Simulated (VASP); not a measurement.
Input of a VASP 6.6.1 run:

POSCAR

```
Al3GaN4
1.0
    4.3352187323      0.0000000000      0.0000000000
    0.0000000000      4.3352187323      0.0000000000
    0.0000000000      0.0000000000      4.3352187323
Al Ga N
3 1 4
Direct
    0.5000000000      0.5000000000      0.0000000000
    0.5000000000      0.0000000000      0.5000000000
    0.0000000000      0.5000000000      0.5000000000
    0.0000000000      0.0000000000      0.0000000000
    0.7444581597      0.7444581597      0.2555418403
    0.7444581597      0.2555418403      0.7444581597
    0.2555418403      0.7444581597      0.7444581597
    0.2555418403      0.2555418403      0.2555418403
```

File INCAR.step1:

```
SYSTEM = Al3GaN4
PREC = Accurate
ENCUT = 520
ISMEAR = 0
SIGMA = 0.02
LREAL = .FALSE.
LASPH = .TRUE.
NELM = 100
NBANDS = 31
GGA = PE
ALGO = Normal
EDIFF = 1E-4
LWAVE = .TRUE.
LCHARG = .FALSE.
```

File INCAR.step2:

```
SYSTEM = Al3GaN4
PREC = Accurate
ENCUT = 520
EDIFF = 1E-6
ISMEAR = 0
SIGMA = 0.02
LREAL = .FALSE.
LASPH = .TRUE.
NELM = 100
ALGO = Normal
ISIF = 2
LWAVE = .FALSE.
LCHARG = .FALSE.
METAGGA = R2SCAN
LMIXTAU = .TRUE.
NBANDS = 31
ISTART = 1
```

File KPOINTS:

```
regular mesh
0
G
  6 6 6
  0 0 0
```

Potentials or basis: VASP PAW PBE potentials, release 64 (Al, Ga_d, N).

The run is started by

```bash
$ cat potpaw_PBE.64/Al/POTCAR potpaw_PBE.64/Ga_d/POTCAR potpaw_PBE.64/N/POTCAR > POTCAR
$ cp INCAR.step1 INCAR
$ mpirun -np 1 vasp_std > vasp.out
$ cp INCAR.step2 INCAR
$ mpirun -np 1 vasp_std > vasp.out
```

(1) Predict the largest force.

(2) Estimate the band gap on the k mesh.

(3) Estimate the pressure.

Results:

(1) 0.092 eV/Å.

(2) 4.04 eV.

(3) 10.3 GPa.

Caveat: the cell stands under pressure; the PAW data sets were made with another functional, which shifts forces and pressure a little.

Timing: the r2SCAN single point behind this (8 atoms in its input) took 1.8 min (wall time) on one MPI rank of Intel Xeon Platinum 8259CL (Skylake/Cascade Lake). The host was shared with other jobs.
